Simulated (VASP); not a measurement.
# Co (P6_3/mmc) in VASP: single point with PBE

Aim: the single point of Co with PBE.

All numbers are computed with VASP 6.6.1; they aren't measurements. Logs are shortened: lines on timing, memory, paths and dates and some standing lists are left out, and cuts for length are marked.

### 1 The cell of the first run

Symmetry: P6_3/mmc, No. 194, hexagonal system. Conventional cell: a = 2.491 Å, b = 2.491 Å, c = 4.031 Å, α = 90.00°, β = 90.00°, γ = 120.00°. Co (site symmetry -6m2) has 12 Co at 2.48 to 2.49 Å within 3.3 Å.

### 2 Single point, PBE, collinear spin, ferromagnetic start

Contents of INCAR:

```
  ALGO = Normal
  EDIFF = 1E-6
  ENCUT = 600
  GGA = PE
  GGA_COMPAT = False
  ISIF = 2
  ISMEAR = 0
  ISPIN = 2
  LASPH = True
  LCHARG = False
  LMAXMIX = 4
  LORBIT = 11
  LREAL = False
  LWAVE = False
  MAGMOM = 1.84 1.84 1.84 1.84 1.84 1.84
  NBANDS = 40
  NELM = 200
  PREC = Accurate
  SIGMA = 0.1
```

Contents of KPOINTS:

```
k-points
0
Gamma
  6 6 6
```

Contents of POSCAR:

```
Co
1.0
    0.0000000000      0.0000000000     -4.0309145095
   -3.7366000381     -2.1573270379      0.0000000000
    0.0000000000      4.3146540757      0.0000000000
Co
6
Direct
    0.7500000000      0.6666666667      0.6666666667
    0.7500000000      0.0000000000      0.3333333333
    0.7500000000      0.3333333333      1.0000000000
    0.2500000000      0.3333333333      0.3333333333
    0.2500000000      0.6666666667      1.0000000000
    0.2500000000      1.0000000000      0.6666666667
```

Potentials or basis: VASP PAW PBE potentials, release 64 (Co).

On the command line:

```bash
$ cat potpaw_PBE.64/Co/POTCAR > POTCAR
$ mpirun -np 1 vasp_std > vasp.out
```

OUTCAR:

```text
EDIFF = 1E-6
   ENCUT = 600
   GGA = PE
   ISIF = 2
   ISMEAR = 0
   ISPIN = 2
   LASPH = True
   LORBIT = 11
   LREAL = False
   NELM = 200
   PREC = Accurate

 ion  position               nearest neighbor table
   1  0.750  0.667  0.667-   5 2.48   5 2.48   6 2.48   6 2.48   4 2.48   4 2.48   2 2.49   3 2.49
                             3 2.49   2 2.49   2 2.49   3 2.49
   2  0.750  0.000  0.333-   5 2.48   5 2.48   4 2.48   4 2.48   6 2.48   6 2.48   1 2.49   3 2.49
                             3 2.49   3 2.49   1 2.49   1 2.49
   3  0.750  0.333  0.000-   6 2.48   6 2.48   4 2.48   4 2.48   5 2.48   5 2.48   1 2.49   2 2.49
                             2 2.49   1 2.49   2 2.49   1 2.49
   4  0.250  0.333  0.333-   3 2.48   3 2.48   2 2.48   2 2.48   1 2.48   1 2.48   6 2.49   5 2.49
                             5 2.49   6 2.49   6 2.49   5 2.49
   5  0.250  0.667  0.000-   2 2.48   2 2.48   1 2.48   1 2.48   3 2.48   3 2.48   4 2.49   6 2.49
                             6 2.49   4 2.49   6 2.49   4 2.49
   6  0.250  0.000  0.667-   3 2.48   3 2.48   1 2.48   1 2.48   2 2.48   2 2.48   4 2.49   5 2.49
                             5 2.49   4 2.49   5 2.49   4 2.49
[... 7 lines left out ...]
 A1 = (  -3.7366000381,  -2.1573270379,   0.0000000000)
 A2 = (   0.0000000000,   4.3146540757,   0.0000000000)
 A3 = (   0.0000000000,   0.0000000000,  -4.0309145095)

Analysis of symmetry for initial positions (statically):
=====================================================================
 Subroutine PRICEL returns following result:

  LATTYP: Found a hexagonal cell.
 ALAT       =     2.4910666918
 C/A-ratio  =     1.6181479696
[... 12 lines left out ...]
 Subroutine GETGRP returns: Found 24 space group operations
 (whereof 12 operations were pure point group operations)
 out of a pool of 24 trial point group operations.

The static configuration has the point symmetry D_3d.
 The point group associated with its full space group is D_6h.

Analysis of symmetry for dynamics (positions and initial velocities):
=====================================================================
 Subroutine PRICEL returns following result:

  LATTYP: Found a hexagonal cell.
 ALAT       =     2.4910666918
 C/A-ratio  =     1.6181479696
[... 12 lines left out ...]
 Subroutine GETGRP returns: Found 24 space group operations
 (whereof 12 operations were pure point group operations)
 out of a pool of 24 trial point group operations.

The dynamic configuration has the point symmetry D_3d.
 The point group associated with its full space group is D_6h.

Analysis of structural, dynamic, and magnetic symmetry:
=====================================================================
 Subroutine PRICEL returns following result:

  LATTYP: Found a hexagonal cell.
 ALAT       =     2.4910666918
 C/A-ratio  =     1.6181479696
[... 12 lines left out ...]
 Subroutine GETGRP returns: Found 24 space group operations
 (whereof 12 operations were pure point group operations)
 out of a pool of 24 trial point group operations.

The overall configuration has the point symmetry D_3d.
 The point group associated with its full space group is D_6h.

 Subroutine INISYM returns: Found 24 space group operations
 (whereof 12 operations are pure point group operations),
 and found     3 'primitive' translations

----------------------------------------------------------------------------------------

                                     Primitive cell

  volume of cell :      21.6623

  direct lattice vectors                    reciprocal lattice vectors
     2.491066692  0.000000000  0.000000000     0.401434455 -0.231768291  0.000000000
    -1.245533346 -2.157327038  0.000000000     0.000000000 -0.463536581  0.000000000
     0.000000000  0.000000000 -4.030914509     0.000000000  0.000000000 -0.248082662

  length of vectors
     2.491066692  2.491066692  4.030914509     0.463536581  0.463536581  0.248082662

  position of ions in fractional coordinates (direct lattice)
     0.666666666  0.333333333  0.750000000
     0.333333333  0.666666667  0.250000000

  ion indices of the primitive-cell ions
   primitive index   ion index
                 1           1
                 2           5

----------------------------------------------------------------------------------------

 KPOINTS: k-points

Automatic generation of k-mesh.
 Grid dimensions read from file:
 generate k-points for:    6    6    6

 Generating k-lattice:
[... 46 lines left out ...]
   total plane-waves  NPLWV =  41472
   dimension x,y,z NGX =    32 NGY =   36 NGZ =   36
   dimension x,y,z NGXF=    64 NGYF=   72 NGZF=   72
   ions per type =               6
   NGX,Y,Z   is equivalent  to a cutoff of  13.20, 13.87, 13.87 a.u.
   NGXF,Y,Z  is equivalent  to a cutoff of  26.40, 27.74, 27.74 a.u.
 SYSTEM =  unknown system
   PREC   = accura    normal or accurate (medium, high low for compatibility)
   ISTART =      0    job   : 0-new  1-cont  2-samecut
   ICHARG =      2    charge: 1-file 2-atom 10-const
   ISPIN  =      2    spin polarized calculation?
   LNONCOLLINEAR =      F non collinear calculations
   LSORBIT =      F    spin-orbit coupling
   LASPH  =      T    aspherical Exc in radial PAW
   ENCUT  =  600.0 eV  44.10 Ry    6.64 a.u.   8.05  8.62  8.62*2*pi/ulx,y,z
   NELM   =    200;   NELMIN=  2; NELMDL= -5     # of ELM steps
   EDIFF  = 0.1E-05   stopping-criterion for ELM
   LREAL  =      F    real-space projection
   EDIFFG = 0.1E-04   stopping-criterion for IOM
   NSW    =      0    number of steps for IOM
   IBRION =     -1    ionic relax: 0-MD 1-quasi-New 2-CG
   NFREE  =      0    steps in history (QN), initial steepest desc. (CG)
   ISIF   =      2    stress and relaxation
   ISYM   =      2    0-nonsym 1-usesym 2-fastsym
   POTIM  = 0.5000    time-step for ionic-motion
   TEBEG  =    0.0;   TEEND  =   0.0 temperature during run
   PSTRESS=    0.0 pullay stress
   NELECT =      54.0000    total number of electrons
   NUPDOWN=      -1.0000    fix difference up-down
   EMIN   =  10.00;   EMAX   =-10.00  energy-range for DOS
   EFERMI =   0.00;   METHOD = LEGACY
   ISMEAR =     0;   SIGMA  =   0.10  broadening in eV -4-tet -1-fermi 0-gaus
   EFERMI_NEDOS =   21; number of points for ismear=-14 and -15
   IALGO  =     38    algorithm
   IMIX   =      4    mixing-type and parameters
     AMIX     =   0.40;   BMIX     =  1.00
     AMIX_MAG =   1.60;   BMIX_MAG =  1.00
  volume/ion in A,a.u.               =      10.83        73.09
  Fermi-wavevector in a.u.,A,eV,Ry     =   1.539090  2.908458 32.229455  2.368798
  Thomas-Fermi vector in A             =   2.645367
   LORBIT       =     11    0 simple, 1 ext, 2 COOP (PROOUT), +10 PAW based schemes
   GGA     = PE    functional components
   LHFCALC =     F    Hartree Fock is set to
   AEXX    =    0.0000 exact exchange contribution
   IVDW    =     0    specifies the selected vdW correction
   LEPSILON=     F    determine dielectric tensor
   LRPA    =     F    only Hartree local field effects (RPA)
 spin polarized calculation
 Gauss-broadening in eV      SIGMA  =   0.10
  energy-cutoff  :      600.00
  volume of cell :       64.99
 maximum number of plane-waves:      2206
   NGX = 17   NGY = 17   NGZ = 17

 number of electron      54.0000000 magnetization      11.0400000

 number of electron      54.0000012 magnetization       9.4068631

 Free energy of the ion-electron system (eV)
  ---------------------------------------------------
  ext. energy  EPLUGINS =         0.00000000
  ---------------------------------------------------
  free energy    TOTEN  =       -42.21465641 eV

  energy without entropy =      -42.18482519  energy(sigma->0) =      -42.19974080

 E-fermi :  10.2682     XC(G=0): -13.4130

 val. band max:       10.2503852026   @ k =   0.1667   0.1667   0.1667
 cond. band min:      10.2780930741   @ k =   0.1667   0.0000   0.0000
 fundamental gap:      0.0277078716
 Fermi energy:        10.2681859140

 spin component 1

 k-point     1 :       0.0000    0.0000    0.0000
  band No.  band energies     occupation
      1       1.3714      1.00000
      2       5.1602      1.00000
      3       5.9937      1.00000
      4       5.9937      1.00000
      5       6.3785      1.00000
      6       6.3785      1.00000
[... 997 lines left out ...]
     38      18.8841      0.00000
     39      21.7947      0.00000

 [... further k-points ...]

 spin component 2

 k-point     1 :       0.0000    0.0000    0.0000
  band No.  band energies     occupation
      1       1.3482      1.00000
      2       6.0723      1.00000
      3       7.2752      1.00000
      4       7.2752      1.00000
      5       7.4161      1.00000
      6       7.4161      1.00000
[... 997 lines left out ...]
     38      19.6040      0.00000
     39      22.3135      0.00000

 [... further k-points ...]

 [bands above 39 left out]

------------------------ aborting loop because EDIFF is reached ----------------------------------------

  FORCE on cell =-STRESS in cart. coord.  units (eV):
  Direction    XX          YY          ZZ          XY          YZ          ZX
  --------------------------------------------------------------------------------------
  -------------------------------------------------------------------------------------
  Total       -0.2946001     -0.2946001     -0.3823629     -0.0000000     -0.0000000      0.0000000
  in kB       -7.2630215     -7.2630215     -9.4267092     -0.0000000     -0.0000000      0.0000000
  external PRESSURE =      -7.9842507 kB  Pullay stress =       0.0000000 kB

 VOLUME and BASIS-vectors are now :
 -----------------------------------------------------------------------------
  energy-cutoff  :      600.00
  volume of cell :       64.99
      direct lattice vectors                 reciprocal lattice vectors
     0.000000000  0.000000000 -4.030914509     0.000000000  0.000000000 -0.248082662
    -3.736600038 -2.157327038  0.000000000    -0.267622970  0.000000000  0.000000000
     0.000000000  4.314654076  0.000000000    -0.133811485  0.231768291  0.000000000

 POSITION                                       TOTAL-FORCE (eV/Angst)
 -----------------------------------------------------------------------------------
     -2.49107      1.43822     -3.02319         0.000000      0.000000     -0.000000
      0.00000      1.43822     -3.02319        -0.000000     -0.000000      0.000000
     -1.24553     -0.71911     -3.02319         0.000000      0.000000      0.000000
     -1.24553      0.71911     -1.00773         0.000000      0.000000      0.000000
     -2.49107     -1.43822     -1.00773         0.000000     -0.000000     -0.000000
      0.00000      2.87644     -1.00773        -0.000000     -0.000000     -0.000000
 -----------------------------------------------------------------------------------
    total drift:                               -0.000000      0.000000     -0.000000

  FREE ENERGIE OF THE ION-ELECTRON SYSTEM (eV)
  ---------------------------------------------------
  free  energy   TOTEN  =       -42.2146564143 eV

  energy  without entropy=      -42.1848251857  energy(sigma->0) =      -42.19974080

 total charge

# of ion       s       p       d       tot
------------------------------------------
    1        0.488   0.521   7.268   8.277
    2        0.488   0.521   7.268   8.277
    3        0.488   0.521   7.268   8.277
    4        0.488   0.521   7.268   8.277
    5        0.488   0.521   7.268   8.277
    6        0.488   0.521   7.268   8.277
--------------------------------------------------
tot          2.927   3.125  43.608  49.661

 magnetization (x)

# of ion       s       p       d       tot
------------------------------------------
    1       -0.016  -0.058   1.664   1.590
    2       -0.016  -0.058   1.664   1.590
    3       -0.016  -0.058   1.664   1.590
    4       -0.016  -0.058   1.664   1.590
    5       -0.016  -0.058   1.664   1.590
    6       -0.016  -0.058   1.664   1.590
--------------------------------------------------
tot         -0.097  -0.348   9.984   9.539
```

Run time: 3.9 min. Hardware: 1 thread of Oxide Virtual Turin-like, shared host; peak memory 0.26 GiB.

Results:

```yaml
Free_energy: -42.2147 eV
Pressure: -0.8 GPa
Net_moment: 9.41 μB per cell
Site_moments: Co +1.59 μB
Valence_electrons_inside_the_program's_atomic_spheres: Co 8.28
```
